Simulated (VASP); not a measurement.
A run of VASP 6.6.1 is set up as follows.

INCAR

```
ALGO = Normal
DIPOL = 0.5 0.5 0.232
EDIFF = 1E-6
ENCUT = 400
GGA = PE
GGA_COMPAT = False
IDIPOL = 3
ISIF = 2
ISMEAR = 0
IVDW = 12
LASPH = True
LCHARG = False
LDIPOL = True
LREAL = False
LWAVE = False
NBANDS = 16
NELM = 120
NELMDL = -8
PREC = Accurate
SIGMA = 0.05
```

The input KPOINTS:

```
k-points
0
Gamma
  6 6 1
```

The input POSCAR:

```
InAs
1.0
    4.3353549857      0.0000000000      0.0000000000
   -2.1676774929      3.7545275520      0.0000000000
    0.0000000000      0.0000000000     18.6695325716
In As
1 1
Direct
    0.3333333333      0.6666666667      0.2501151303
    0.6666666667      0.3333333333      0.2142528199
```

Potentials or basis: VASP PAW PBE potentials, release 64 (In_d, As).

The run is started by

```sh
$ cat potpaw_PBE.64/In_d/POTCAR potpaw_PBE.64/As/POTCAR > POTCAR
$ mpirun -np 1 vasp_std > vasp.out
```

Predict the largest force.

0.015 eV/Å.

Predict the dispersion energy per atom.

-0.133 eV.

Forces in eV/Å, atoms in the order of the input:
```
In   0.000  0.000  0.015
As   0.000  0.000 -0.015
```

Time and hardware: the PBE+D3(BJ) single point behind this (2 atoms in its input) needed 67 s on one MPI rank of Intel Xeon 8481C. The host was shared with other jobs, which can slow a run.
